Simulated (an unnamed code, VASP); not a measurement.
# One calculation of Al, two programs

The input INCAR:

```
SYSTEM = Al
PREC = Accurate ; ENCUT = 520
EDIFF = 1E-6 ; ISMEAR = -1
SIGMA = 0.1 ; LREAL = .FALSE.
LASPH = .TRUE. ; NELM = 80
ALGO = Normal ; ISIF = 2
LWAVE = .FALSE. ; LCHARG = .FALSE.
NBANDS = 8
```

Contents of KPOINTS:

```
regular mesh
0
G
  22 22 22
  0 0 0
```

POSCAR

```
Al
1.0
    0.0000000000      1.9370166877      1.9370166877
    1.9370166877      0.0000000000      1.9370166877
    1.9370166877      1.9370166877      0.0000000000
Al
1
Direct
    0.0000000000      0.0000000000      0.0000000000
```

Input for the unnamed code:

```yaml
crystal:
  lattice:
    - [0.0, 1.9370166874, 1.9370166874]
    - [1.9370166874, 0.0, 1.9370166874]
    - [1.9370166874, 1.9370166874, 0.0]
  atoms:
    - { symbol: Al, position: [0.0, 0.0, 0.0] }
hamiltonian:
  xc: lda
  pseudopotentials:
    kind: paw
    paw:
      Al: "pseudopotentials/Al.paw"
basis:
  ecutwfc: 420
  fft_grid_basis: typed
kpoints:
  mp_grid: { grid: [22, 22, 22], shift: [0, 0, 0] }
magnetization:
  spin_polarized: false
scf:
  occupations: { method: fermi_dirac, width: 0.1 }
output:
  stress: true
```

Alike in both runs: task single point; functional LDA; k mesh 22 × 22 × 22; occupations fermi-dirac, width 0.1 eV; no spin polarisation.

|  | VASP | unnamed code |
| --- | --- | --- |
| version | VASP 6.6.1 | unnamed code |
| potentials or method | VASP PAW LDA potentials, release 64 (Al), cutoff 520 eV | plane waves (420 eV) with PAW, scalar-relativistic |
| valence electrons in the cell | 3 | 3 |

```tsv
	VASP	unnamed code	unnamed code less VASP
pressure (GPa)	8.7	8.5	-0.15
```

LDA's correlation is that of Perdew and Zunger in VASP and of Perdew and Wang (1992) in the unnamed code.
